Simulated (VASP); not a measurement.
# SnSe2 in VASP: further runs

The runs below take SnSe2 through single point, with LDA.

Program: VASP 6.6.1. These are calculated values, not measurements. Logs are shortened: lines on timing, memory, paths and dates and some standing lists are left out, and cuts for length are marked.

**1. The cell of the first run**

The cell holds a sheet with vacuum, 3 atoms: a = 3.769 Å, b = 3.769 Å, c = 30.160 Å, α = 90.00°, β = 90.00°, γ = 120.00°.

**2. Single point, LDA**

Contents of INCAR:

```
SYSTEM = SnSe2
PREC = Accurate
ENCUT = 400
EDIFF = 1E-6
ISMEAR = 0
SIGMA = 0.03
LREAL = .FALSE.
LASPH = .TRUE.
NELM = 120
ALGO = Normal
ISIF = 2
LWAVE = .FALSE.
LCHARG = .FALSE.
LDIPOL = .TRUE.
IDIPOL = 3
DIPOL = 0.5 0.5 0.285
NBANDS = 20
GGA_COMPAT = .FALSE.
NELMDL = -8
```

Contents of KPOINTS:

```
regular mesh
0
G
  12 12 1
  0 0 0
```

Contents of POSCAR:

```
SnSe2
1.0
    3.7689984851      0.0000000000      0.0000000000
   -1.8844992426      3.2640484349      0.0000000000
    0.0000000000      0.0000000000     30.1599999976
Se Sn
2 1
Direct
    0.3333333333      0.6666666667      0.2324904470
    0.6666666667      0.3333333333      0.3371382003
    0.0000000000      0.0000000000      0.2848143236
```

Potentials or basis: VASP PAW LDA potentials, release 64 (Se, Sn_d).

The run is started by

```sh
> cat potpaw_LDA.64/Se/POTCAR potpaw_LDA.64/Sn_d/POTCAR > POTCAR
> mpirun -np 1 vasp_std > vasp.out
```

OUTCAR:

```text
SYSTEM = SnSe2
   PREC = Accurate
   ENCUT = 400
   EDIFF = 1E-6
   ISMEAR = 0
   LREAL = .FALSE.
   LASPH = .TRUE.
   NELM = 120
   ISIF = 2
   NELMDL = -8

 ion  position               nearest neighbor table
   1  0.333  0.667  0.232-   3 2.69   3 2.69   3 2.69
   2  0.667  0.333  0.337-   3 2.69   3 2.69   3 2.69
   3  0.000  0.000  0.285-   1 2.69   1 2.69   1 2.69   2 2.69   2 2.69   2 2.69

  LATTYP: Found a hexagonal cell.
 ALAT       =     3.7689984851
 C/A-ratio  =     8.0021257946

  Lattice vectors:

 A1 = (   3.7689984851,   0.0000000000,   0.0000000000)
 A2 = (  -1.8844992426,   3.2640484349,   0.0000000000)
 A3 = (   0.0000000000,   0.0000000000,  30.1599999976)

Analysis of symmetry for initial positions (statically):
=====================================================================
 Subroutine PRICEL returns:
 Original cell was already a primitive cell.

 Routine SETGRP: Setting up the symmetry group for a
 hexagonal supercell.

 Subroutine GETGRP returns: Found 12 space group operations
 (whereof  6 operations were pure point group operations)
 out of a pool of 24 trial point group operations.

The static configuration has the point symmetry C_3v.
 The point group associated with its full space group is D_3d.

Analysis of symmetry for dynamics (positions and initial velocities):
=====================================================================
 Subroutine PRICEL returns:
 Original cell was already a primitive cell.

 Routine SETGRP: Setting up the symmetry group for a
 hexagonal supercell.

 Subroutine GETGRP returns: Found 12 space group operations
 (whereof  6 operations were pure point group operations)
 out of a pool of 24 trial point group operations.

The dynamic configuration has the point symmetry C_3v.
 The point group associated with its full space group is D_3d.

 Subroutine INISYM returns: Found 12 space group operations
 (whereof  6 operations are pure point group operations),
 and found     1 'primitive' translations

----------------------------------------------------------------------------------------

                                     Primitive cell

  volume of cell :     371.0342

  direct lattice vectors                    reciprocal lattice vectors
     3.768998485  0.000000000  0.000000000     0.265322473  0.153184001  0.000000000
    -1.884499243  3.264048435  0.000000000     0.000000000  0.306368003  0.000000000
     0.000000000  0.000000000 30.159999998     0.000000000  0.000000000  0.033156499

  length of vectors
     3.768998485  3.768998485 30.159999998     0.306368003  0.306368003  0.033156499

  position of ions in fractional coordinates (direct lattice)
     0.333333333  0.666666667  0.232490447
     0.666666667  0.333333333  0.337138200
     0.000000000  0.000000000  0.284814324

  ion indices of the primitive-cell ions
   primitive index   ion index
                 1           1
                 2           2
                 3           3

----------------------------------------------------------------------------------------

 KPOINTS: regular mesh

Automatic generation of k-mesh.
 Grid dimensions read from file:
 generate k-points for:   12   12    1

 Generating k-lattice:

  Cartesian coordinates                     Fractional coordinates (reciprocal lattice)
     0.022110206  0.012765333  0.000000000     0.083333333  0.000000000  0.000000000
     0.000000000  0.025530667  0.000000000     0.000000000  0.083333333  0.000000000
     0.000000000  0.000000000  0.033156499     0.000000000  0.000000000  1.000000000

  Length of vectors
     0.025530667  0.025530667  0.033156499

  Shift w.r.t. Gamma in fractional coordinates (k-lattice)
     0.000000000  0.000000000  0.000000000

 Subroutine IBZKPT returns following result:
 ===========================================

 Found     19 irreducible k-points:

 Following reciprocal coordinates:
            Coordinates               Weight
  0.000000  0.000000  0.000000      1.000000
  0.083333 -0.000000  0.000000      6.000000
  0.166667 -0.000000  0.000000      6.000000
  0.250000  0.000000  0.000000      6.000000
  0.333333 -0.000000  0.000000      6.000000
  0.416667  0.000000  0.000000      6.000000
[... 11 lines left out ...]
  0.333333  0.250000  0.000000     12.000000
  0.333333  0.333333  0.000000      2.000000
   k-points           NKPTS =     19   k-points in BZ     NKDIM =     19   number of bands    NBANDS=     20
   number of dos      NEDOS =    301   number of ions     NIONS =      3
   total plane-waves  NPLWV = 156800
   dimension x,y,z NGX =    28 NGY =   28 NGZ =  200
   dimension x,y,z NGXF=    56 NGYF=   56 NGZF=  400
   ions per type =               2   1
   NGX,Y,Z   is equivalent  to a cutoff of  12.35, 12.35, 11.02 a.u.
   NGXF,Y,Z  is equivalent  to a cutoff of  24.70, 24.70, 22.05 a.u.
 SYSTEM =  SnSe2
   PREC   = accura    normal or accurate (medium, high low for compatibility)
   ISTART =      0    job   : 0-new  1-cont  2-samecut
   ICHARG =      2    charge: 1-file 2-atom 10-const
   ISPIN  =      1    spin polarized calculation?
   LNONCOLLINEAR =      F non collinear calculations
   LSORBIT =      F    spin-orbit coupling
   LASPH  =      T    aspherical Exc in radial PAW
   ENCUT  =  400.0 eV  29.40 Ry    5.42 a.u.   6.15  6.15 49.18*2*pi/ulx,y,z
   NELM   =    120;   NELMIN=  2; NELMDL= -8     # of ELM steps
   EDIFF  = 0.1E-05   stopping-criterion for ELM
   LREAL  =      F    real-space projection
   EDIFFG = 0.1E-04   stopping-criterion for IOM
   NSW    =      0    number of steps for IOM
   IBRION =     -1    ionic relax: 0-MD 1-quasi-New 2-CG
   NFREE  =      0    steps in history (QN), initial steepest desc. (CG)
   ISIF   =      2    stress and relaxation
   ISYM   =      2    0-nonsym 1-usesym 2-fastsym
   POTIM  = 0.5000    time-step for ionic-motion
   TEBEG  =    0.0;   TEEND  =   0.0 temperature during run
   PSTRESS=    0.0 pullay stress
   NELECT =      26.0000    total number of electrons
   NUPDOWN=      -1.0000    fix difference up-down
   EMIN   =  10.00;   EMAX   =-10.00  energy-range for DOS
   EFERMI =   0.00;   METHOD = LEGACY
   ISMEAR =     0;   SIGMA  =   0.03  broadening in eV -4-tet -1-fermi 0-gaus
   EFERMI_NEDOS =   21; number of points for ismear=-14 and -15
   IALGO  =     38    algorithm
   IMIX   =      4    mixing-type and parameters
     AMIX     =   0.40;   BMIX     =  1.00
     AMIX_MAG =   1.60;   BMIX_MAG =  1.00
  volume/ion in A,a.u.               =     123.68       834.62
  Fermi-wavevector in a.u.,A,eV,Ry     =   0.674934  1.275440  6.197943  0.455536
  Thomas-Fermi vector in A             =   1.751800
   LORBIT       =      0    0 simple, 1 ext, 2 COOP (PROOUT), +10 PAW based schemes
   GGA     = CA    functional components
   LHFCALC =     F    Hartree Fock is set to
   AEXX    =    0.0000 exact exchange contribution
   IVDW    =     0    specifies the selected vdW correction
   LEPSILON=     F    determine dielectric tensor
   LRPA    =     F    only Hartree local field effects (RPA)
 non-spin polarized calculation
 Gauss-broadening in eV      SIGMA  =   0.03
  energy-cutoff  :      400.00
  volume of cell :      371.03
 maximum number of plane-waves:      6816
 NGX is ok and might be reduce to    28

 dipolmoment           0.000000      0.000000     -0.000002 electrons x Angstroem

 number of electron      25.9999993 magnetization

 dipolmoment           0.000000      0.000000      0.000006 electrons x Angstroem

 Free energy of the ion-electron system (eV)
  ---------------------------------------------------
  ext. energy  EPLUGINS =         0.00000000
  ---------------------------------------------------
  free energy    TOTEN  =       -13.62922802 eV

  energy without entropy =      -13.62922802  energy(sigma->0) =      -13.62922802

 E-fermi :  -3.8684     XC(G=0):  -2.3754

 val. band max:       -4.0173863120   @ k =   0.0833  -0.0000   0.0000
 cond. band min:      -3.3119827716   @ k =   0.5000   0.0000   0.0000
 fundamental gap:      0.7054035405
 Fermi energy:        -3.8684168432

 k-point     1 :       0.0000    0.0000    0.0000
  band No.  band energies     occupation
      1     -25.1481      2.00000
      2     -25.1481      2.00000
      3     -25.0989      2.00000
      4     -25.0869      2.00000
      5     -25.0869      2.00000
      6     -17.8723      2.00000
[... 12 lines left out ...]
     19       1.7247      0.00000
     20       2.1873      0.00000

 k-point     2 :       0.0833   -0.0000    0.0000
  band No.  band energies     occupation
      1     -25.1513      2.00000
      2     -25.1449      2.00000
      3     -25.0967      2.00000
      4     -25.0891      2.00000
      5     -25.0867      2.00000
      6     -17.8008      2.00000
[... 12 lines left out ...]
     19       1.8925      0.00000
     20       2.2970      0.00000

 k-point     3 :       0.1667   -0.0000    0.0000
  band No.  band energies     occupation
      1     -25.1612      2.00000
      2     -25.1371      2.00000
      3     -25.0961      2.00000
      4     -25.0888      2.00000
      5     -25.0855      2.00000
      6     -17.5909      2.00000
[... 12 lines left out ...]
     19       2.3167      0.00000
     20       2.6123      0.00000

 k-point     4 :       0.2500    0.0000    0.0000
  band No.  band energies     occupation
      1     -25.1762      2.00000
      2     -25.1286      2.00000
      3     -25.1030      2.00000
      4     -25.0817      2.00000
      5     -25.0791      2.00000
      6     -17.2591      2.00000
[... 314 lines left out ...]
 k-point    18 :       0.3333    0.2500    0.0000
  band No.  band energies     occupation
      1     -25.1808      2.00000
      2     -25.1488      2.00000
      3     -25.0976      2.00000
      4     -25.0805      2.00000
      5     -25.0610      2.00000
      6     -15.9905      2.00000
[... 12 lines left out ...]
     19       4.4418      0.00000
     20       4.5765      0.00000

 k-point    19 :       0.3333    0.3333    0.0000
  band No.  band energies     occupation
      1     -25.1653      2.00000
      2     -25.1653      2.00000
      3     -25.0881      2.00000
      4     -25.0881      2.00000
      5     -25.0622      2.00000
      6     -15.7843      2.00000
[... 12 lines left out ...]
     19       4.6919      0.00000
     20       4.6952      0.00000

------------------------ aborting loop because EDIFF is reached ----------------------------------------

 vacuum level on the upper side and lower side of the slab       (xc-potential included)        -0.007        -0.007

  FORCE on cell =-STRESS in cart. coord.  units (eV):
  Direction    XX          YY          ZZ          XY          YZ          ZX
  --------------------------------------------------------------------------------------
  -------------------------------------------------------------------------------------
  Total        0.0779772      0.0779772      0.0840197     -0.0000000      0.0000000      0.0000000
  in kB        0.3367165      0.3367165      0.3628086     -0.0000000      0.0000000      0.0000000
  external PRESSURE =       0.3454139 kB  Pullay stress =       0.0000000 kB

 VOLUME and BASIS-vectors are now :
 -----------------------------------------------------------------------------
  energy-cutoff  :      400.00
  volume of cell :      371.03
      direct lattice vectors                 reciprocal lattice vectors
     3.768998485  0.000000000  0.000000000     0.265322473  0.153184001  0.000000000
    -1.884499243  3.264048435  0.000000000     0.000000000  0.306368003  0.000000000
     0.000000000  0.000000000 30.159999998     0.000000000  0.000000000  0.033156499

 POSITION                                       TOTAL-FORCE (eV/Angst)
 -----------------------------------------------------------------------------------
     -0.00000      2.17603      7.01191         0.000000      0.000000     -0.035132
      1.88450      1.08802     10.16809        -0.000000     -0.000000      0.035132
      0.00000      0.00000      8.59000        -0.000000      0.000000      0.000000
 -----------------------------------------------------------------------------------
    total drift:                               -0.000000      0.000000      0.000176

  FREE ENERGIE OF THE ION-ELECTRON SYSTEM (eV)
  ---------------------------------------------------
  free  energy   TOTEN  =       -13.6292280197 eV

  energy  without entropy=      -13.6292280197  energy(sigma->0) =      -13.62922802

 vacuum level on the upper side and lower side of the slab         2.116         2.116
```

Run time: 3.8 min. Hardware: 1 thread of Intel Xeon 8481C, shared host; peak memory 0.34 GiB.

Results:

```yaml
Free_energy: -13.6292 eV
Largest_force: 0.035 eV/Å
Band_gap_on_the_k_mesh: 0.71 eV (least direct gap 1.08 eV)
```

Forces on the atoms (eV/Å):
```
Se   0.000  0.000 -0.035
Se   0.000  0.000  0.035
Sn   0.000  0.000  0.000
```

Caveat: semilocal functionals underestimate gaps, and a narrow one can read as zero; spin-orbit coupling is left out, which moves the levels of the heavy elements.

**3. Single point, LDA**

This run uses another cell than the first one.

Contents of INCAR:

```
SYSTEM = SnSe2
  ALGO = Normal
  DIPOL = 0.5 0.5 0.500
  EDIFF = 1E-6
  ENCUT = 400
  GGA_COMPAT = .False.
  IDIPOL = 3
  ISIF = 2
  ISMEAR = 0
  LASPH = .True.
  LCHARG = .False.
  LDIPOL = .True.
  LREAL = .False.
  LWAVE = .False.
  NBANDS = 20
  NELM = 120
  NELMDL = -8
  PREC = Accurate
  SIGMA = 0.03
```

Contents of KPOINTS:

```
k-points
0
Gamma
  12 12 1
  0 0 0
```

Contents of POSCAR:

```
SnSe2
1.0
    3.8500000000      0.0000000000      0.0000000000
   -1.9250000000      3.3341978046      0.0000000000
    0.0000000000      0.0000000000     17.1800000000
Se Sn
2 1
Direct
    0.3333330000      0.6666670000      0.4074505239
    0.6666670000      0.3333330000      0.5925494761
    0.0000000000      0.0000000000      0.5000000000
```

Potentials or basis: VASP PAW LDA potentials, release 64 (Se, Sn_d).

The run is started by

```sh
> cat potpaw_LDA.64/Se/POTCAR potpaw_LDA.64/Sn_d/POTCAR > POTCAR
> mpirun -np 1 vasp_std > vasp.out
```

Wall time 2.6 min (1 thread of Intel Xeon (Emerald Rapids), shared host); peak memory 0.24 GiB.

The run converged. Its results:

- Free energy: -13.5911 eV
- Largest force: 0.336 eV/Å
- Band gap on the k mesh: 0.69 eV (least direct gap 1.01 eV)

Forces in eV/Å, atoms in the order of the input:
```
Se   0.000  0.000  0.336
Se   0.000  0.000 -0.336
Sn   0.000  0.000  0.000
```

Levels at points of the mesh, in eV from the valence-band top:
| k point | band 9 | band 10 | band 11 | band 12 | band 13 | band 14 | band 15 | band 16 | band 17 | band 18 |
| --- | --- | --- | --- | --- | --- | --- | --- | --- | --- | --- |
| (0.00, 0.00, 0.00) | -1.08 | -0.48 | -0.48 | -0.07 | -0.07 | 1.42 | 2.91 | 4.49 | 4.49 | 5.76 |
| (0.50, 0.00, 0.00) | -4.34 | -2.26 | -2.20 | -0.68 | -0.32 | 0.69 | 3.96 | 5.34 | 5.61 | 5.67 |

Caveat: semilocal functionals underestimate gaps, and a narrow one can read as zero; spin-orbit coupling is left out, which moves the levels of the heavy elements.
